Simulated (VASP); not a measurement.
# InAs in VASP: notebook

Runs on InAs. Level: PBE+D3(BJ). Tasks: single point.

All numbers are computed with VASP 6.6.1; they aren't measurements. Logs are shortened: lines on timing, memory, paths and dates and some standing lists are left out, and cuts for length are marked.

### Step 1. The cell of the first run

The cell holds a slab with vacuum, 2 atoms: a = 4.119 Å, b = 4.119 Å, c = 28.000 Å, α = 90.00°, β = 90.00°, γ = 120.00°.

### Step 2. Single point, PBE+D3(BJ)

File INCAR:

```
PREC = Accurate ; ENCUT = 400
EDIFF = 1E-6 ; ISMEAR = 0
SIGMA = 0.01 ; LREAL = False
LASPH = True ; NELM = 120
ALGO = Normal ; ISIF = 2
LWAVE = False ; LCHARG = True
LDIPOL = True ; IDIPOL = 3
DIPOL = 0.5 0.5 0.500 ; GGA = PE
IVDW = 12 ; LELF = True
LVHAR = True ; LVACPOTAV = True
NBANDS = 16 ; GGA_COMPAT = False
NELMDL = -8
```

File KPOINTS:

```
Automatic mesh
0
Gamma
  9 9 1
```

File POSCAR:

```
InAs
1.0
    4.1190000000      0.0000000000      0.0000000000
   -2.0595000000      3.5671586382      0.0000000000
    0.0000000000      0.0000000000     28.0000000000
In As
1 1
Direct
    0.3333333333      0.6666666667      0.5000000000
    0.6666666667      0.3333333333      0.5000000000
```

Potentials or basis: VASP PAW PBE potentials, release 64 (In_d, As).

On the command line:

```console
cat potpaw_PBE.64/In_d/POTCAR potpaw_PBE.64/As/POTCAR > POTCAR
mpirun -np 1 vasp_std > vasp.out
```

OUTCAR:

```text
PREC = Accurate
   ENCUT = 400
   EDIFF = 1E-6
   ISMEAR = 0
   LREAL = False
   LASPH = True
   NELM = 120
   ISIF = 2
   GGA = PE
   IVDW = 12
   NELMDL = -8
 IVDW          = 12

 ion  position               nearest neighbor table
   1  0.333  0.667  0.500-   2 2.38   2 2.38   2 2.38
   2  0.667  0.333  0.500-   1 2.38   1 2.38   1 2.38

  LATTYP: Found a hexagonal cell.
 ALAT       =     4.1190000000
 C/A-ratio  =     6.7977664482

  Lattice vectors:

 A1 = (   4.1190000000,   0.0000000000,   0.0000000000)
 A2 = (  -2.0595000000,   3.5671586382,   0.0000000000)
 A3 = (   0.0000000000,   0.0000000000,  28.0000000000)

Analysis of symmetry for initial positions (statically):
=====================================================================
 Subroutine PRICEL returns:
 Original cell was already a primitive cell.

 Routine SETGRP: Setting up the symmetry group for a
 hexagonal supercell.

 Subroutine GETGRP returns: Found 12 space group operations
 (whereof 12 operations were pure point group operations)
 out of a pool of 24 trial point group operations.

The static configuration has the point symmetry D_3h.

Analysis of symmetry for dynamics (positions and initial velocities):
=====================================================================
 Subroutine PRICEL returns:
 Original cell was already a primitive cell.

 Routine SETGRP: Setting up the symmetry group for a
 hexagonal supercell.

 Subroutine GETGRP returns: Found 12 space group operations
 (whereof 12 operations were pure point group operations)
 out of a pool of 24 trial point group operations.

The dynamic configuration has the point symmetry D_3h.

 Subroutine INISYM returns: Found 12 space group operations
 (whereof 12 operations are pure point group operations),
 and found     1 'primitive' translations

----------------------------------------------------------------------------------------

                                     Primitive cell

  volume of cell :     411.4075

  direct lattice vectors                    reciprocal lattice vectors
     4.119000000  0.000000000  0.000000000     0.242777373  0.140167582  0.000000000
    -2.059500000  3.567158638  0.000000000     0.000000000  0.280335163  0.000000000
     0.000000000  0.000000000 28.000000000     0.000000000  0.000000000  0.035714286

  length of vectors
     4.119000000  4.119000000 28.000000000     0.280335163  0.280335163  0.035714286

  position of ions in fractional coordinates (direct lattice)
     0.333333333  0.666666667  0.500000000
     0.666666667  0.333333333  0.500000000
[... 68 lines left out ...]
   IBRION =     -1    ionic relax: 0-MD 1-quasi-New 2-CG
   NFREE  =      0    steps in history (QN), initial steepest desc. (CG)
   ISIF   =      2    stress and relaxation
   ISYM   =      2    0-nonsym 1-usesym 2-fastsym
   POTIM  = 0.5000    time-step for ionic-motion
   TEBEG  =    0.0;   TEEND  =   0.0 temperature during run
   PSTRESS=    0.0 pullay stress
   NELECT =      18.0000    total number of electrons
   NUPDOWN=      -1.0000    fix difference up-down
   EMIN   =  10.00;   EMAX   =-10.00  energy-range for DOS
   EFERMI =   0.00;   METHOD = LEGACY
   ISMEAR =     0;   SIGMA  =   0.01  broadening in eV -4-tet -1-fermi 0-gaus
   EFERMI_NEDOS =   21; number of points for ismear=-14 and -15
   IALGO  =     38    algorithm
   IMIX   =      4    mixing-type and parameters
     AMIX     =   0.40;   BMIX     =  1.00
     AMIX_MAG =   1.60;   BMIX_MAG =  1.00
  volume/ion in A,a.u.               =     205.70      1388.16
  Fermi-wavevector in a.u.,A,eV,Ry     =   0.576866  1.090119  4.527670  0.332774
  Thomas-Fermi vector in A             =   1.619539
   LORBIT       =      0    0 simple, 1 ext, 2 COOP (PROOUT), +10 PAW based schemes
   GGA     = PE    functional components
   LHFCALC =     F    Hartree Fock is set to
   AEXX    =    0.0000 exact exchange contribution
   IVDW    =    12    specifies the selected vdW correction
   LEPSILON=     F    determine dielectric tensor
   LRPA    =     F    only Hartree local field effects (RPA)
 non-spin polarized calculation
 Gauss-broadening in eV      SIGMA  =   0.01
  energy-cutoff  :      400.00
  volume of cell :      411.41
 maximum number of plane-waves:      7509
 NGX is ok and might be reduce to    28
   NGX = 13   NGY = 13   NGZ = 91

 number of electron      17.9999994 magnetization

 dipolmoment           0.000000      0.000000      0.000000 electrons x Angstroem

 Free energy of the ion-electron system (eV)
  ---------------------------------------------------
  ext. energy  EPLUGINS =         0.00000000
  ---------------------------------------------------
  free energy    TOTEN  =        -6.30592870 eV

  energy without entropy =       -6.30592870  energy(sigma->0) =       -6.30592870

 E-fermi :  -3.6511     XC(G=0):  -1.6067

 val. band max:       -3.7310399613   @ k =   0.3333   0.3333   0.0000
 cond. band min:      -2.8571286076   @ k =   0.0000   0.0000   0.0000
 fundamental gap:      0.8739113537
 Fermi energy:        -3.6511075950

 k-point     1 :       0.0000    0.0000    0.0000
  band No.  band energies     occupation
      1     -18.5389      2.00000
      2     -18.3697      2.00000
      3     -18.3697      2.00000
      4     -18.1067      2.00000
      5     -18.1067      2.00000
      6     -14.9965      2.00000
[... 205 lines left out ...]
      3     -18.2342      2.00000
      4     -18.1446      2.00000
      5     -18.1246      2.00000
      6     -13.3547      2.00000
[... 8 lines left out ...]
     15       4.2142      0.00000
     16       4.3450      0.00000

------------------------ aborting loop because EDIFF is reached ----------------------------------------

 Edisp (eV)   -0.30296

 E8    (eV) :    -0.1497

  FORCE on cell =-STRESS in cart. coord.  units (eV):
  Direction    XX          YY          ZZ          XY          YZ          ZX
  --------------------------------------------------------------------------------------
  -------------------------------------------------------------------------------------
  Total       6.74720     6.74720    -0.02090     0.00000    -0.00000     0.00000
  in kB      26.27618    26.27618    -0.08138     0.00000    -0.00000     0.00000
  external pressure =       17.49 kB  Pullay stress =        0.00 kB

 VOLUME and BASIS-vectors are now :
 -----------------------------------------------------------------------------
  energy-cutoff  :      400.00
  volume of cell :      411.41
      direct lattice vectors                 reciprocal lattice vectors
     4.119000000  0.000000000  0.000000000     0.242777373  0.140167582  0.000000000
    -2.059500000  3.567158638  0.000000000     0.000000000  0.280335163  0.000000000
     0.000000000  0.000000000 28.000000000     0.000000000  0.000000000  0.035714286

 POSITION                                       TOTAL-FORCE (eV/Angst)
 -----------------------------------------------------------------------------------
     -0.00000      2.37811     14.00000        -0.000000     -0.000000      0.000000
      2.05950      1.18905     14.00000         0.000000      0.000000      0.000000
 -----------------------------------------------------------------------------------
    total drift:                               -0.000004      0.000002     -0.000000

  FREE ENERGIE OF THE ION-ELECTRON SYSTEM (eV)
  ---------------------------------------------------
  free  energy   TOTEN  =        -6.6088883659 eV

  energy  without entropy=       -6.6088883659  energy(sigma->0) =       -6.60888837

 vacuum level on the upper side and lower side of the slab         1.229         1.229
```

stdout:

```text
POSCAR found type information on POSCAR InAs
 POSCAR found :  2 types and       2 ions
 scaLAPACK will be used
 LDA part: xc-table for (Slater+PW92), standard interpolation
 POSCAR, INCAR and KPOINTS ok, starting setup
 FFT: planning ... GRIDC
 FFT: planning ... GRID_SOFT
 FFT: planning ... GRID
 WAVECAR not read
 entering main loop
 -----------------------------------------------------------------------------
|                                                                             |
|           W    W    AA    RRRRR   N    N  II  N    N   GGGG   !!!           |
|           W    W   A  A   R    R  NN   N  II  NN   N  G    G  !!!           |
|           W    W  A    A  R    R  N N  N  II  N N  N  G       !!!           |
|           W WW W  AAAAAA  RRRRR   N  N N  II  N  N N  G  GGG   !            |
|           WW  WW  A    A  R   R   N   NN  II  N   NN  G    G                |
|           W    W  A    A  R    R  N    N  II  N    N   GGGG   !!!           |
|                                                                             |
|     Did not find any points to average over, which means that no vacuum     |
|     field-free region was found. Please increase the size of  your cell     |
|     in the dimension of the dipole correction to obtain accurate            |
|     workfunction values.                                                    |
|                                                                             |
 -----------------------------------------------------------------------------
```

It took 1.7 min on 1 thread of Intel Xeon (Emerald Rapids), shared host; peak memory 0.4 GiB.

What came out:

| Quantity | Value |
| --- | --- |
| Free energy | -6.6089 eV |
| Band gap on the k mesh | 0.87 eV (least direct gap 1.21 eV) |
| Dispersion energy per atom | -0.151 eV |

Caveat: spin-orbit coupling is left out, which moves the levels of the heavy elements.

### Step 3. Single point, PBE+D3(BJ)

This run uses another cell than the first one.

File INCAR:

```
SYSTEM = InAs
PREC = Accurate
ENCUT = 400
EDIFF = 1E-6
ISMEAR = 0
SIGMA = 0.01
LREAL = .FALSE.
LASPH = .TRUE.
NELM = 120
ALGO = Normal
ISIF = 2
LWAVE = .FALSE.
LCHARG = .TRUE.
LDIPOL = .TRUE.
IDIPOL = 3
DIPOL = 0.5 0.5 0.500
GGA = PE
IVDW = 12
LELF = .TRUE.
LVHAR = .TRUE.
LVACPOTAV = .TRUE.
NBANDS = 16
GGA_COMPAT = .FALSE.
NELMDL = -8
```

File KPOINTS:

```
Automatic mesh
0
G
  9 9 1
  0 0 0
```

File POSCAR:

```
InAs
1.0
    4.2300000000      0.0000000000      0.0000000000
   -2.1150000000      3.6632874580      0.0000000000
    0.0000000000      0.0000000000     28.0000000000
In As
1 1
Direct
    0.3333333333      0.6666666667      0.5000000000
    0.6666666667      0.3333333333      0.5000000000
```

Potentials or basis: VASP PAW PBE potentials, release 64 (In_d, As).

On the command line:

```console
cat potpaw_PBE.64/In_d/POTCAR potpaw_PBE.64/As/POTCAR > POTCAR
mpirun -np 1 vasp_std > vasp.out
```

It took 1.8 min on 1 thread of Intel Xeon 8481C, shared host; peak memory 0.41 GiB.

Results (log left out):

* Free energy: -6.8839 eV
* Band gap on the k mesh: 0.28 eV (least direct gap 0.79 eV)
* Dispersion energy per atom: -0.142 eV

Levels at points of the mesh, in eV from the valence-band top:
| k point | band 6 | band 7 | band 8 | band 9 | band 10 | band 11 | band 12 | band 13 |
| --- | --- | --- | --- | --- | --- | --- | --- | --- |
| (0.00, 0.00, 0.00) | -11.07 | -1.96 | -0.51 | -0.51 | 0.28 | 4.05 | 4.59 | 4.79 |

Caveat: semilocal functionals underestimate gaps, and a narrow one can read as zero; spin-orbit coupling is left out, which moves the levels of the heavy elements.
